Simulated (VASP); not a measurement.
# Co (R-3m) in VASP: a series of runs

Runs on Co. Level: PBE. Tasks: single point.

Program: VASP 6.6.1. These are calculated values, not measurements. Logs are shortened: lines on timing, memory, paths and dates and some standing lists are left out, and cuts for length are marked.

### Step 1. The cell of the first run

It takes space group R-3m (No. 166, trigonal). The conventional cell has a = 2.422 Å, b = 2.422 Å, c = 12.670 Å, α = 90.00°, β = 90.00°, γ = 120.00°. Within 3.0 Å of Co (site symmetry 3m) lie 10 Co at 2.25 to 2.42 Å.

### Step 2. Single point, PBE

INCAR

```
SYSTEM = Co
PREC     = Accurate       ! precision mode
ENCUT    = 520            ! plane-wave cutoff, eV
EDIFF    = 1E-6           ! SCF threshold, eV
ISMEAR   = 0              ! smearing method
SIGMA    = 0.1            ! smearing width, eV
LREAL    = .FALSE.        ! projectors in reciprocal space
LASPH    = .TRUE.         ! aspherical terms in the spheres
NELM     = 80             ! most SCF steps
ALGO     = Normal         ! electronic algorithm
ISIF     = 2              ! what is computed and relaxed
LWAVE    = .FALSE.        ! write WAVECAR
LCHARG   = .FALSE.        ! write CHGCAR
GGA      = PE             ! functional
NBANDS   = 16             ! bands
```

KPOINTS

```
regular mesh
0
G
  9 9 9
  0 0 0
```

POSCAR

```
Co
1.0
    1.2110041826      0.6991735908      4.2234932883
   -1.2110041826      0.6991735908      4.2234932883
    0.0000000000     -1.3983471817      4.2234932883
Co
2
Direct
    0.0888241552      0.0888241552      0.0888241552
    0.9111758448      0.9111758448      0.9111758448
```

Potentials or basis: VASP PAW PBE potentials, release 64 (Co).

On the command line:

```bash
$ cat potpaw_PBE.64/Co/POTCAR > POTCAR
$ mpirun -np 1 vasp_std > vasp.out
```

OUTCAR:

```text
SYSTEM = Co
   PREC = Accurate
   ENCUT = 520
   EDIFF = 1E-6
   ISMEAR = 0
   LREAL = .FALSE.
   LASPH = .TRUE.
   NELM = 80
   ISIF = 2
   GGA = PE

 ion  position               nearest neighbor table
   1  0.089  0.089  0.089-   2 2.25   2 2.42   2 2.42   2 2.42
   2  0.911  0.911  0.911-   1 2.25   1 2.42   1 2.42   1 2.42

  LATTYP: Found a trigonal (rhomboedric) cell.
 ALAT       =     4.4489628451
 COS(alpha) =     0.8518151775

  Lattice vectors:

 A1 = (   1.2110041826,   0.6991735908,   4.2234932883)
 A2 = (  -1.2110041826,   0.6991735908,   4.2234932883)
 A3 = (   0.0000000000,  -1.3983471817,   4.2234932883)

Analysis of symmetry for initial positions (statically):
=====================================================================
 Subroutine PRICEL returns:
 Original cell was already a primitive cell.

 Routine SETGRP: Setting up the symmetry group for a
 trigonal (rhombohedral) supercell.

 Subroutine GETGRP returns: Found 12 space group operations
 (whereof 12 operations were pure point group operations)
 out of a pool of 12 trial point group operations.

The static configuration has the point symmetry D_3d.

Analysis of symmetry for dynamics (positions and initial velocities):
=====================================================================
 Subroutine PRICEL returns:
 Original cell was already a primitive cell.

 Routine SETGRP: Setting up the symmetry group for a
 trigonal (rhombohedral) supercell.

 Subroutine GETGRP returns: Found 12 space group operations
 (whereof 12 operations were pure point group operations)
 out of a pool of 12 trial point group operations.

The dynamic configuration has the point symmetry D_3d.

 Subroutine INISYM returns: Found 12 space group operations
 (whereof 12 operations are pure point group operations),
 and found     1 'primitive' translations

----------------------------------------------------------------------------------------

                                     Primitive cell

  volume of cell :      21.4562

  direct lattice vectors                    reciprocal lattice vectors
     1.211004183  0.699173591  4.223493288     0.412880490  0.238376662  0.078923609
    -1.211004183  0.699173591  4.223493288    -0.412880490  0.238376662  0.078923609
     0.000000000 -1.398347182  4.223493288     0.000000000 -0.476753324  0.078923609

  length of vectors
     4.448962845  4.448962845  4.448962845     0.483241832  0.483241832  0.483241832

  position of ions in fractional coordinates (direct lattice)
     0.088824155  0.088824155  0.088824155
     0.911175845  0.911175845  0.911175845

  ion indices of the primitive-cell ions
   primitive index   ion index
                 1           1
                 2           2

----------------------------------------------------------------------------------------

 KPOINTS: regular mesh

Automatic generation of k-mesh.
 Grid dimensions read from file:
 generate k-points for:    9    9    9

 Generating k-lattice:

  Cartesian coordinates                     Fractional coordinates (reciprocal lattice)
     0.045875610  0.026486296  0.008769290     0.111111111  0.000000000  0.000000000
    -0.045875610  0.026486296  0.008769290     0.000000000  0.111111111  0.000000000
     0.000000000 -0.052972592  0.008769290     0.000000000  0.000000000  0.111111111

  Length of vectors
     0.053693537  0.053693537  0.053693537

  Shift w.r.t. Gamma in fractional coordinates (k-lattice)
     0.000000000  0.000000000  0.000000000

 Subroutine IBZKPT returns following result:
 ===========================================

 Found     85 irreducible k-points:

 Following reciprocal coordinates:
            Coordinates               Weight
  0.000000  0.000000  0.000000      1.000000
  0.111111  0.000000  0.000000      6.000000
  0.222222 -0.000000 -0.000000      6.000000
  0.333333  0.000000  0.000000      6.000000
  0.444444 -0.000000 -0.000000      6.000000
  0.111111  0.111111  0.000000      6.000000
[... 16 lines left out ...]
 -0.333333  0.333333  0.000000      6.000000
  0.444444  0.444444 -0.000000      6.000000
 [... further k-points ...]
   k-points           NKPTS =     85   k-points in BZ     NKDIM =     85   number of bands    NBANDS=     16
   number of dos      NEDOS =    301   number of ions     NIONS =      2
   total plane-waves  NPLWV =  46656
   dimension x,y,z NGX =    36 NGY =   36 NGZ =   36
   dimension x,y,z NGXF=    72 NGYF=   72 NGZF=   72
   ions per type =               2
   NGX,Y,Z   is equivalent  to a cutoff of  13.45, 13.45, 13.45 a.u.
   NGXF,Y,Z  is equivalent  to a cutoff of  26.90, 26.90, 26.90 a.u.
 SYSTEM =  Co
   PREC   = accura    normal or accurate (medium, high low for compatibility)
   ISTART =      0    job   : 0-new  1-cont  2-samecut
   ICHARG =      2    charge: 1-file 2-atom 10-const
   ISPIN  =      1    spin polarized calculation?
   LNONCOLLINEAR =      F non collinear calculations
   LSORBIT =      F    spin-orbit coupling
   LASPH  =      T    aspherical Exc in radial PAW
   ENCUT  =  520.0 eV  38.22 Ry    6.18 a.u.   8.27  8.27  8.27*2*pi/ulx,y,z
   NELM   =     80;   NELMIN=  2; NELMDL= -5     # of ELM steps
   EDIFF  = 0.1E-05   stopping-criterion for ELM
   LREAL  =      F    real-space projection
   EDIFFG = 0.1E-04   stopping-criterion for IOM
   NSW    =      0    number of steps for IOM
   IBRION =     -1    ionic relax: 0-MD 1-quasi-New 2-CG
   NFREE  =      0    steps in history (QN), initial steepest desc. (CG)
   ISIF   =      2    stress and relaxation
   ISYM   =      2    0-nonsym 1-usesym 2-fastsym
   POTIM  = 0.5000    time-step for ionic-motion
   TEBEG  =    0.0;   TEEND  =   0.0 temperature during run
   PSTRESS=    0.0 pullay stress
   NELECT =      18.0000    total number of electrons
   NUPDOWN=      -1.0000    fix difference up-down
   EMIN   =  10.00;   EMAX   =-10.00  energy-range for DOS
   EFERMI =   0.00;   METHOD = LEGACY
   ISMEAR =     0;   SIGMA  =   0.10  broadening in eV -4-tet -1-fermi 0-gaus
   EFERMI_NEDOS =   21; number of points for ismear=-14 and -15
   IALGO  =     38    algorithm
   IMIX   =      4    mixing-type and parameters
     AMIX     =   0.40;   BMIX     =  1.00
     AMIX_MAG =   1.60;   BMIX_MAG =  1.00
  volume/ion in A,a.u.               =      10.73        72.40
  Fermi-wavevector in a.u.,A,eV,Ry     =   1.544002  2.917740 32.435488  2.383941
  Thomas-Fermi vector in A             =   2.649585
   LORBIT       =      0    0 simple, 1 ext, 2 COOP (PROOUT), +10 PAW based schemes
   GGA     = PE    functional components
   LHFCALC =     F    Hartree Fock is set to
   AEXX    =    0.0000 exact exchange contribution
   IVDW    =     0    specifies the selected vdW correction
   LEPSILON=     F    determine dielectric tensor
   LRPA    =     F    only Hartree local field effects (RPA)
 non-spin polarized calculation
 Gauss-broadening in eV      SIGMA  =   0.10
  energy-cutoff  :      520.00
  volume of cell :       21.46
 maximum number of plane-waves:       603
 NGX is ok and might be reduce to    36
   NGX = 17   NGY = 17   NGZ = 17

 number of electron      17.9999999 magnetization

 Free energy of the ion-electron system (eV)
  ---------------------------------------------------
  ext. energy  EPLUGINS =         0.00000000
  ---------------------------------------------------
  free energy    TOTEN  =       -13.27482377 eV

  energy without entropy =      -13.25447803  energy(sigma->0) =      -13.26465090

 E-fermi :  10.2298     XC(G=0): -13.4487

 val. band max:       10.2096717196   @ k =   0.3333   0.1111   0.0000
 cond. band min:      10.2355802898   @ k =  -0.2222  -0.2222   0.1111
 fundamental gap:      0.0259085702
 Fermi energy:        10.2298101203

 k-point     1 :       0.0000    0.0000    0.0000
  band No.  band energies     occupation
      1       1.4598      2.00000
      2       5.8434      2.00000
      3       7.4279      2.00000
      4       8.5878      2.00000
      5       8.5878      2.00000
      6       8.6037      2.00000
[... 8 lines left out ...]
     15      34.5742      0.00000
     16      34.9826      0.00000

 k-point     2 :       0.1111    0.0000    0.0000
  band No.  band energies     occupation
      1       1.9285      2.00000
      2       6.1734      2.00000
      3       7.5248      2.00000
      4       8.1694      2.00000
      5       8.4399      2.00000
      6       8.6242      2.00000
[... 8 lines left out ...]
     15      33.0266      0.00000
     16      34.6346      0.00000

 k-point     3 :       0.2222   -0.0000   -0.0000
  band No.  band energies     occupation
      1       3.2253      2.00000
      2       6.7564      2.00000
      3       7.1614      2.00000
      4       7.6818      2.00000
      5       8.0210      2.00000
      6       8.7057      2.00000
[... 8 lines left out ...]
     15      29.4519      0.00000
     16      32.5620      0.00000

 k-point     4 :       0.3333    0.0000    0.0000
  band No.  band energies     occupation
      1       4.8300      2.00000
      2       6.2651      2.00000
      3       6.8890      2.00000
      4       7.7705      2.00000
      5       8.0846      2.00000
      6       9.3449      2.00000
[... 8 lines left out ...]
     15      25.6476      0.00000
     16      30.6535      0.00000
[... 324 lines left out ...]
 k-point    22 :      -0.4444    0.3333    0.0000
  band No.  band energies     occupation
      1       6.5434      2.00000
      2       6.8467      2.00000
      3       6.9156      2.00000
      4       7.4040      2.00000
      5       7.7823      2.00000
      6       8.7720      2.00000
[... 8 lines left out ...]
     15      20.7253      0.00000
     16      26.5310      0.00000

 k-point    23 :      -0.3333    0.3333    0.0000
  band No.  band energies     occupation
      1       6.7421      2.00000
      2       6.9505      2.00000
      3       7.3446      2.00000
      4       7.4041      2.00000
      5       7.4629      2.00000
      6       9.0053      2.00000
[... 8 lines left out ...]
     15      20.5266      0.00000
     16      24.4874      0.00000

 k-point    24 :       0.4444    0.4444   -0.0000
  band No.  band energies     occupation
      1       5.8051      2.00000
      2       6.2853      2.00000
      3       6.7384      2.00000
      4       7.1637      2.00000
      5       8.5840      2.00000
      6       8.9101      2.00000
[... 8 lines left out ...]
     15      25.9075      0.00000
     16      26.9386      0.00000

 [... further k-points ...]
[... 5 lines left out ...]
  --------------------------------------------------------------------------------------
  -------------------------------------------------------------------------------------
  Total       -0.0909532     -0.0909532     -0.1273889     -0.0000000      0.0000000      0.0000000
  in kB       -6.7916395     -6.7916395     -9.5123654     -0.0000000      0.0000000      0.0000000
  external PRESSURE =      -7.6985481 kB  Pullay stress =       0.0000000 kB

 VOLUME and BASIS-vectors are now :
 -----------------------------------------------------------------------------
  energy-cutoff  :      520.00
  volume of cell :       21.46
      direct lattice vectors                 reciprocal lattice vectors
     1.211004183  0.699173591  4.223493288     0.412880490  0.238376662  0.078923609
    -1.211004183  0.699173591  4.223493288    -0.412880490  0.238376662  0.078923609
     0.000000000 -1.398347182  4.223493288     0.000000000 -0.476753324  0.078923609

 POSITION                                       TOTAL-FORCE (eV/Angst)
 -----------------------------------------------------------------------------------
      0.00000     -0.00000      1.12544         0.000000      0.000000     -0.010463
      0.00000     -0.00000     11.54504         0.000000     -0.000000      0.010463
 -----------------------------------------------------------------------------------
    total drift:                               -0.000000     -0.000000      0.000000

  FREE ENERGIE OF THE ION-ELECTRON SYSTEM (eV)
  ---------------------------------------------------
  free  energy   TOTEN  =       -13.2748237710 eV

  energy  without entropy=      -13.2544780318  energy(sigma->0) =      -13.26465090
```

Wall time 2.5 min (1 thread of Intel Xeon 8259CL, shared host); peak memory 0.18 GiB.

Results:

```yaml
Free_energy: -13.2748 eV
Pressure: -0.8 GPa
Largest_force: 0.010 eV/Å
Band_gap_on_the_k_mesh: zero (bands 9 and 10 overlap by 1.31 eV)
```

Forces on the atoms (eV/Å):
```
Co   0.000  0.000 -0.010
Co   0.000  0.000  0.010
```

Stress tensor (GPa, compression positive):
```
-0.68  0.00  0.00
 0.00 -0.68  0.00
 0.00  0.00 -0.95
```

Caveat: the run has no spin polarisation. Spin polarisation is off, so any magnetic state and its effect on volume and gap are missing.

### Step 3. Single point, PBE, collinear spin, ferromagnetic start

This run uses another cell than the first one, of 12.60 Å³/atom.

INCAR

```
SYSTEM = Co
  PREC = Accurate
  ENCUT = 520
  EDIFF = 1E-6
  ISMEAR = 0
  SIGMA = 0.1
  LREAL = .FALSE.
  LASPH = .TRUE.
  NELM = 150
  ALGO = Normal
  ISIF = 2
  LWAVE = .FALSE.
  LCHARG = .FALSE.
  ISPIN = 2
  MAGMOM = 3 3
  LORBIT = 11
  LMAXMIX = 4
  GGA = PE
  NBANDS = 20
```

KPOINTS is that of step 2.

POSCAR

```
Co
1.0
    1.4481836629      0.8361092276      3.4677681311
   -1.4481836629      0.8361092276      3.4677681311
    0.0000000000     -1.6722184552      3.4677681311
Co
2
Direct
    0.0577000000      0.0577000000      0.0577000000
    0.9423000000      0.9423000000      0.9423000000
```

Potentials or basis: VASP PAW PBE potentials, release 64 (Co).

On the command line:

```bash
$ cat potpaw_PBE.64/Co/POTCAR > POTCAR
$ mpirun -np 1 vasp_std > vasp.out
```

Wall time 5.3 min (1 thread of Intel Xeon 8259CL, shared host); peak memory 0.19 GiB.

Results (log left out):

| Item | Value |
| --- | --- |
| Free energy | -1.0388 eV |
| Pressure | 43.0 GPa |
| Largest force | 23.657 eV/Å |
| Net moment | 1.78 μB per cell |
| Site moments | Co +0.84 μB |

Forces on the atoms (eV/Å):
```
Co    0.000   0.000  23.657
Co    0.000   0.000 -23.657
```

Stress tensor (GPa, compression positive):
```
-15.97   0.00   0.00
  0.00 -15.97   0.00
  0.00   0.00 161.00
```

Levels at points of the mesh, in eV from the Fermi level:
Spin up:
```tsv
k point	band 8	band 9	band 10	band 11	band 12	band 13
(0.00, 0.00, 0.00)	-1.15	-1.15	0.17	0.17	6.55	8.04
```
Spin down:
| k point | band 6 | band 7 | band 8 | band 9 | band 10 | band 11 |
| --- | --- | --- | --- | --- | --- | --- |
| (0.00, 0.00, 0.00) | -4.18 | -3.42 | -0.06 | -0.06 | 1.07 | 1.07 |

Caveat: atoms lie so close that the PAW spheres overlap strongly, which falsifies energies and pressures; the stress differs along the axes, from -16 to 161 GPa; forces of over 1 eV/Å act on the atoms, so gaps and moduli don't describe the material at rest.

The gap in the log of VASP goes by the Fermi energy; the results here count the filled bands.